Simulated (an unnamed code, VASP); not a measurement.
Two plane-wave programs on Ga3Se2

The input INCAR:

```
SYSTEM = Ga3Se2
PREC = Accurate ; ENCUT = 600
EDIFF = 1E-6 ; ISMEAR = 0
SIGMA = 0.1 ; LREAL = .FALSE.
LASPH = .TRUE. ; NELM = 80
ALGO = Normal ; ISIF = 3
LWAVE = .FALSE. ; LCHARG = .FALSE.
GGA = PE ; IBRION = 2
NSW = 90 ; EDIFFG = -0.04
```

File KPOINTS:

```
Automatic mesh
0
G
  6 6 4
  0 0 0
```

POSCAR

```
Ga3Se2
1.0
    4.2391557175      0.0000000000      0.0000000000
   -2.1195778587      3.6712165419      0.0000000000
    0.0000000000      0.0000000000      6.5954377026
Ga Se
3 2
Direct
    0.0000000000      0.0000000000      0.0000000000
    0.3333333333      0.6666666667      0.6450000000
    0.6666666667      0.3333333333      0.3550000000
    0.3333333333      0.6666666667      0.2450000000
    0.6666666667      0.3333333333      0.7550000000
```

Input for the unnamed code:

```yaml
crystal:
  lattice:
    - [4.2391557175, 0.0, 0.0]
    - [-2.1195778587, 3.6712165419, 0.0]
    - [0.0, 0.0, 6.5954377026]
  atoms:
    - { symbol: Ga, position: [0.0, 0.0, 0.0] }
    - { symbol: Ga, position: [0.3333333333, 0.6666666667, 0.645] }
    - { symbol: Ga, position: [0.6666666667, 0.3333333333, 0.355] }
    - { symbol: Se, position: [0.3333333333, 0.6666666667, 0.245] }
    - { symbol: Se, position: [0.6666666667, 0.3333333333, 0.755] }
basis:
  ecutwfc: 420
kpoints:
  mp_grid: { grid: [6, 6, 4] }
hamiltonian:
  xc: pbe
scf:
  occupations: { method: gaussian, width: 0.1 }
  lower_state_search: "off"
output:
  forces: true
  stress: true
  eigenvalues: true
relax:
  adjacent_minimum: "off"
  f_tol: 0.04
  max_steps: 70
  cell: { stress_tol: 0.4 }
```

Alike in both runs: task relaxation of cell and atoms; functional PBE; k mesh 6 × 6 × 4; occupations gaussian, width 0.1 eV; no spin polarisation.

|  | VASP | unnamed code |
| --- | --- | --- |
| version | VASP 6.6.1 | unnamed code |
| potentials or method | VASP PAW PBE potentials, release 64 (Ga_d, Se), cutoff 600 eV | scalar-relativistic, plane waves, PAW |
| valence electrons in the cell | 51 | 71 |

```tsv
	VASP	unnamed code	unnamed code less VASP
gap on the k mesh at the Fermi level, each at its own relaxed structure (eV)	none	none	-
relaxed volume (Å³/atom)	24.76	24.72	-0.035
relaxed length of the cell vector where the two differ most in proportion (Å)	6.211	6.195	-0.0160
```

A gap of «none» marks a metal or a gap that the smearing closes. VASP's potentials hold 51 valence electrons a cell and the unnamed code's 71, so a difference there can come from the potentials and not from the codes.

Noted on VASP's run: the volume moved by over 15 %.

Run times:

|  | unnamed code | VASP |
| --- | --- | --- |
| wall time | 70 s | not given |
| run on | 1 thread | 1 core |
| processor | Intel Xeon Platinum 8488C (Sapphire Rapids) | Intel Xeon 8259CL |
| launch command | `dft run input.yaml --threads 1 --pin off --max-ram 2560MiB --backend cpu --events-out ev --progress --plain --runs-dir out` | `mpirun -np 1 vasp_std > vasp.out` |

Each time is that of a single run on a shared host, so it is rough. The unnamed code's time covers its whole relaxation, of 9 steps. The unnamed code was a development build.
